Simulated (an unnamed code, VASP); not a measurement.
# NbP in VASP and in the unnamed code

```
Nb P
1.0
    -1.68571    1.68571    5.78878
     1.68571   -1.68571    5.78878
     1.68571    1.68571   -5.78878
Nb P
2 2
Direct
  0.74982 0.74982 0.00000
  0.49982 0.99982 0.50000
  0.33281 0.33281 0.00000
  0.08281 0.58281 0.50000
```

Alike in both runs: task single point; functional r2SCAN; k mesh 8 × 8 × 8; occupations fermi-dirac, width 0.02 eV; no spin polarisation.

|  | VASP | unnamed code |
| --- | --- | --- |
| version | VASP 6.6.1 | unnamed code |
| potentials or method | VASP PAW PBE potentials, release 64 (Nb_sv, P) | plane waves, PAW |
| plane-wave cutoff (eV) | 520 | 500 |
| valence electrons in the cell | 36 | 36 |

|  | VASP | unnamed code | unnamed code less VASP |
| --- | --- | --- | --- |
| pressure (GPa) | -5.8 | -5.4 | +0.37 |
| traceless stress, the component that is largest in VASP (GPa) | 0.61 | 0.57 | -0.041 |

VASP's potentials were made for PBE, not for r2SCAN.

Run times:

|  | VASP | unnamed code |
| --- | --- | --- |
| wall time | not given | 18 s |
| run on | 1 core | 2 threads |
| processor | Intel Xeon 8259CL | Intel Xeon at 2.5 GHz (Skylake/Cascade Lake) |
| launch command | `mpirun -np 1 vasp_std > vasp.out` | `dft run input.yaml --threads 2 --pin off --max-ram 3686MiB --backend cpu --events-out ev --progress --plain --runs-dir out` |

Each run was timed once on a shared host, so it is rough. A run may also have computed things that aren't shown. The unnamed code was a development build. These times show the scale of the cost.
